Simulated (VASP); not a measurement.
Write the native input for VASP 6.6.1 that does the following.

| Property | Result |
| --- | --- |
| Task | relaxation of cell and atoms |
| Functional | LDA |
| Potentials or basis | VASP PAW LDA potentials, release 64 (Hf_pv, B) |
| Cutoff | 500 eV |
| k mesh | 7 × 7 × 4 |
| Occupations | methfessel-paxton, width 0.1 eV |
| Spin | no spin polarisation |
| Dipole correction | no |
| Further INCAR settings | ALGO = Normal; EDIFF = 1e-07; IBRION = 2; EDIFFG = -0.01; NSW = 60; ISIF = 3 |

The structure of HfB lies in POSCAR:

```
HfB
1.0
    3.4900000000      0.0000000000      0.0000000000
   -1.7450000000      3.0224286592      0.0000000000
    0.0000000000      0.0000000000      5.6991700000
Hf B
2 2
Direct
    0.3333333333      0.6666666667      0.0000000000
    0.6666666667      0.3333333333      0.5000000000
    0.3333333333      0.6666666667      0.3750000000
    0.6666666667      0.3333333333      0.8750000000
```

The input as run:

INCAR

```
SYSTEM = HfB
PREC = Accurate
ENCUT = 500
EDIFF = 1E-7
ISMEAR = 1
SIGMA = 0.1
LREAL = .FALSE.
LASPH = .TRUE.
NELM = 120
ALGO = Normal
ISIF = 3
LWAVE = .FALSE.
LCHARG = .FALSE.
IBRION = 2
NSW = 60
EDIFFG = -0.01
GGA_COMPAT = .FALSE.
NELMIN = 4
```

KPOINTS

```
regular mesh
0
G
  7 7 4
  0 0 0
```

Potentials or basis: VASP PAW LDA potentials, release 64 (Hf_pv, B).

Launch:

```bash
$ cat potpaw_LDA.64/Hf_pv/POTCAR potpaw_LDA.64/B/POTCAR > POTCAR
$ mpirun -np 1 vasp_std > vasp.out
```

Results of the run:

```yaml
Relaxed_volume: 16.38 Å³/atom
Relaxed_cell: a = 4.018 Å, b = 4.018 Å, c = 4.688 Å, α = 90.00°, β = 90.00°, γ = 120.00°
Space_group_after_relaxing_to_0.1_Å: P6_3/mmc (No. 194)
Energy_gained_by_relaxing: 441.2 meV/atom
Ionic_steps: 32
Pressure_after_relaxing: 0.0 GPa
Band_gap_on_the_k_mesh: zero (bands 13 and 14 overlap by 1.70 eV)
```

Caveat: a cell axis changed by over 15 % at a fixed basis, so the end point is rough; spin-orbit coupling is left out, which moves the levels of the heavy elements.

Run time: 3.6 min on 1 thread of Intel Xeon 8481C, on a shared host, peak memory 0.18 GiB.
